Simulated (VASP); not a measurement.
# Hf2N: single point with PBEsol

The system is Hf2N.

```
CELL_PARAMETERS angstrom
5.05918 0.00000 0.00000
0.00000 5.05918 0.00000
0.00000 0.00000 3.25255
ATOMIC_POSITIONS crystal
Hf 0.29546 0.29546 0.00000
Hf 0.70454 0.70454 0.00000
Hf 0.79546 0.20454 0.50000
Hf 0.20454 0.79546 0.50000
N 0.00000 0.00000 0.00000
N 0.50000 0.50000 0.50000
```

```json
{"Program": "VASP 6.6.1", "Task": "single point", "Functional": "PBEsol", "Potentials or basis": "VASP PAW PBE potentials, release 64 (Hf_pv, N)", "Cutoff": "520 eV", "k mesh": "8 × 8 × 14", "Occupations": "gaussian, width 0.15 eV", "Spin": "no spin polarisation"}
```

```
Pressure               : 19.5 GPa
Largest force          : 0.097 eV/Å
Band gap on the k mesh : zero (bands 25 and 26 overlap by 2.77 eV)
```

Forces in eV/Å, atoms in the order of the input:
```
Hf  -0.069 -0.069  0.000
Hf   0.069  0.069  0.000
Hf  -0.069  0.069  0.000
Hf   0.069 -0.069  0.000
N    0.000  0.000  0.000
N    0.000  0.000  0.000
```

Stress tensor (GPa, compression positive):
```
25.20  0.00  0.00
 0.00 25.20  0.00
 0.00  0.00  8.01
```

Levels at points of the mesh, in eV from the Fermi level:
| k point | band 23 | band 24 | band 25 | band 26 | band 27 | band 28 | band 29 | band 30 |
| --- | --- | --- | --- | --- | --- | --- | --- | --- |
| (0.00, 0.00, 0.00) | 0.29 | 0.54 | 1.13 | 1.35 | 1.35 | 1.50 | 1.50 | 1.90 |
| (0.50, 0.00, 0.00) | -1.12 | -1.12 | 1.53 | 1.53 | 1.66 | 1.66 | 2.60 | 2.60 |
| (0.50, 0.50, 0.00) | -1.41 | -1.41 | 1.05 | 1.05 | 1.69 | 1.69 | 1.82 | 1.82 |
| (0.00, 0.00, 0.50) | -1.36 | -1.36 | -1.24 | -1.24 | 2.59 | 2.59 | 4.08 | 4.08 |
| (0.50, 0.00, 0.50) | -1.23 | -1.23 | -1.04 | -1.04 | 2.01 | 2.01 | 4.38 | 4.38 |
| (0.50, 0.50, 0.50) | -0.86 | -0.86 | -0.54 | -0.54 | 1.55 | 1.55 | 3.28 | 3.28 |

Run time: 110 s on 1 thread of Intel(R) Xeon(R) 6975P-C (Granite Rapids) (shared host), peak memory 0.38 GiB.

Caveat: the stress differs along the axes, from 8 to 25 GPa; the PAW data sets were made with another functional, which shifts forces and pressure a little; spin-orbit coupling is left out, which moves the levels of the heavy elements.
